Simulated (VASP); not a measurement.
## CSO: single point with LDA

The system is CSO.

```xyz
3
Lattice="3.2940 1.9018 1.9223 -3.2940 1.9018 1.9223 0.0000 -3.8036 1.9223" Properties=species:S:1:pos:R:3 pbc="T T T"
C     0.0000    0.0000    4.6004
S     0.0000    0.0000    3.1200
O     0.0000    0.0000    5.7180
```

This cell differs from its parent crystal: strain +0.000 along x and y, -0.050 along z.

| Item | Value |
| --- | --- |
| Program | VASP 6.6.1 |
| Task | single point |
| Functional | LDA |
| Potentials or basis | VASP PAW LDA potentials, release 64 (C, S, O) |
| Cutoff | 600 eV |
| k mesh | 6 × 6 × 6 |
| Occupations | gaussian, width 0.05 eV |
| Spin | no spin polarisation |
| Dipole correction | no |
| Further INCAR settings | ALGO = Normal; EDIFF = 1e-06; NBANDS = 15 |

| Property | Result |
| --- | --- |
| Pressure | 9.1 GPa |
| Largest force | 6.542 eV/Å |
| Band gap on the k mesh | 5.19 eV (least direct gap 5.30 eV) |

Forces in eV/Å, atoms in the order of the input:
```
C    0.000  0.000 -2.180
S    0.000  0.000 -4.362
O    0.000  0.000  6.542
```

Stress tensor (GPa, compression positive):
```
-1.11  0.00  0.00
 0.00 -1.11  0.00
 0.00  0.00 29.39
```

Levels at points of the mesh, in eV from the valence-band top:
| k point | band 4 | band 5 | band 6 | band 7 | band 8 | band 9 | band 10 | band 11 | band 12 | band 13 |
| --- | --- | --- | --- | --- | --- | --- | --- | --- | --- | --- |
| (0.00, 0.00, 0.00) | -4.70 | -4.70 | -3.88 | -0.11 | -0.11 | 5.40 | 5.40 | 5.55 | 9.36 | 11.67 |
| (0.50, 0.00, 0.00) | -5.05 | -4.71 | -4.42 | -0.48 | 0.00 | 5.69 | 5.97 | 7.99 | 9.12 | 9.61 |
| (0.50, 0.50, 0.00) | -5.17 | -4.79 | -3.97 | -0.18 | -0.12 | 5.39 | 5.63 | 7.60 | 8.81 | 10.45 |
| (0.50, 0.50, 0.50) | -5.02 | -5.02 | -4.45 | -0.54 | -0.54 | 6.24 | 6.24 | 8.43 | 9.36 | 9.36 |

It took 40 s on 1 thread of Intel Xeon 8481C (shared host), peak memory 0.19 GiB.

Caveat: the cell differs from its parent crystal (strain +0.000 along x and y, -0.050 along z); the stress differs along the axes, from -1 to 29 GPa; forces of over 1 eV/Å act on the atoms, so gaps and moduli don't describe the material at rest. A k mesh can miss the band edges.
